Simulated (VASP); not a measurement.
A run of VASP 6.6.1:

Contents of INCAR:

```
PREC = Accurate
ENCUT = 600
EDIFF = 1E-6
ISMEAR = 0
SIGMA = 0.1
LREAL = False
LASPH = True
NELM = 150
ALGO = Fast
ISIF = 3
LWAVE = False
LCHARG = False
ISPIN = 2
MAGMOM = 1.1 1.1 0.49
LORBIT = 11
LMAXMIX = 4
GGA = PE
IBRION = 2
NSW = 100
EDIFFG = -0.01
```

KPOINTS

```
regular mesh
0
Gamma
  14 14 14
```

File POSCAR:

```
Co2Ru
1.0
    0.0000000000      2.7718567171      2.7718567171
    2.7718567171      0.0000000000      2.7718567171
    2.7718567171      2.7718567171      0.0000000000
Co Ru
2 1
Direct
    0.2500000000      0.2500000000      0.2500000000
    0.7500000000      0.7500000000      0.7500000000
    0.0000000000      0.0000000000      0.0000000000
```

Potentials or basis: VASP PAW PBE potentials, release 64 (Co, Ru_pv).

Command:

```sh
$ cat potpaw_PBE.64/Co/POTCAR potpaw_PBE.64/Ru_pv/POTCAR > POTCAR
$ mpirun -np 1 vasp_std > vasp.out
```

Hardware: 1 thread of Oxide Virtual Turin-like Processor (shared host).

Question: Estimate the wall time of this run.

Answer: Wall time 11 min on 1 thread of Oxide Virtual Turin-like Processor (shared host), peak memory 0.31 GiB. Counts: scf iterations 36, k points 104, ion steps 3.
